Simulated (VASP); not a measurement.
## Hf7AlO15 (a cell with a defect): single point with PBE

The system is Hf7AlO15 (a cell with a defect).

```
CELL_PARAMETERS angstrom
0.00000 5.06970 5.10173
5.29432 0.00000 5.10173
5.29432 5.06970 0.00000
ATOMIC_POSITIONS crystal
Hf 0.23945 0.00578 0.02644
Hf 0.24544 0.48754 0.99676
Hf 0.76209 0.97452 0.48592
Hf 0.22512 0.02211 0.50451
Hf 0.72039 0.51658 0.00176
Hf 0.24860 0.49258 0.47594
Hf 0.75368 0.01560 0.95498
Al 0.68675 0.50049 0.59308
O 0.02795 0.34560 0.04672
O 0.54699 0.81861 0.52935
O 0.40340 0.46978 0.66500
O 0.90259 0.98050 0.15349
O 0.18155 0.35077 0.33296
O 0.64256 0.86525 0.85013
O 0.34375 0.66176 0.11804
O 0.84316 0.19347 0.61158
O 0.10975 0.86365 0.41909
O 0.60492 0.37305 0.91473
O 0.41047 0.06379 0.13934
O 0.89698 0.56240 0.64036
O 0.23846 0.14748 0.71049
O 0.07606 0.80269 0.83938
O 0.59407 0.29574 0.33687
```

| Quantity | Value |
| --- | --- |
| Program | VASP 6.6.1 |
| Task | single point |
| Functional | PBE |
| Potentials or basis | VASP PAW PBE potentials, release 64 (Hf_pv, Al, O) |
| Cutoff | 520 eV |
| k mesh | 1 × 1 × 1 |
| Occupations | fermi-dirac, width 0.01 eV |
| Spin | collinear spin |
| Starting moments | [0.0, 0.01, 0.0, 0.01, 0.03, 0.0, 0.03, 0.02, 0.01, 0.02, 0.01, 0.0, 0.01, 0.01, 0.0, 0.01, 0.0, 0.0, 0.0, 0.0, 0.0, 0.01, 0.01] μB |
| Fixed moment | 1 μB |

```json
{
  "Pressure": "-2.3 GPa",
  "Largest force": "0.143 eV/Å",
  "Net moment": "1.00 μB per cell",
  "Site moments": "Hf +0.01, +0.03, +0.02, +0.10, +0.09 (each value once); Al +0.03; O +0.01, +0.02, +0.00 (each value once) μB",
  "Valence electrons inside the program's atomic spheres": "Hf 8.37, 8.43, 8.26, 8.32, 8.34, 8.29, 8.38; Al 0.65; O 5.09, 5.08, 5.15, 5.11, 5.07, 5.10 (each value once)"
}
```

Forces on the atoms (eV/Å):
```
Hf   0.029  0.004 -0.035
Hf  -0.034  0.039 -0.018
Hf  -0.064 -0.034  0.015
Hf   0.067 -0.016  0.022
Hf  -0.041 -0.054 -0.068
Hf  -0.097 -0.015 -0.046
Hf  -0.019 -0.045  0.051
Al   0.006  0.009 -0.004
O   -0.004 -0.039  0.049
O    0.091 -0.081  0.055
O    0.039 -0.088 -0.083
O    0.026 -0.012  0.008
O   -0.054  0.045  0.029
O   -0.037  0.034  0.017
O    0.047  0.041  0.031
O   -0.039  0.122 -0.063
O    0.018 -0.039  0.007
O    0.073  0.040 -0.042
O   -0.050 -0.036 -0.008
O    0.033  0.068  0.090
O    0.006  0.026 -0.010
O    0.013  0.013  0.001
O   -0.009  0.017  0.000
```

Stress tensor (GPa, compression positive):
```
-2.10  1.03 -0.70
 1.03 -2.45 -0.35
-0.70 -0.35 -2.38
```

Wall time 3.4 min on 1 thread of Intel Xeon 8481C (shared host), peak memory 0.53 GiB.

Caveat: the k points lie up to 1.06 Å⁻¹ apart, too coarse for converged energies, forces and pressures; the total moment is fixed, so each spin has its own Fermi level and the state may be an excited one.
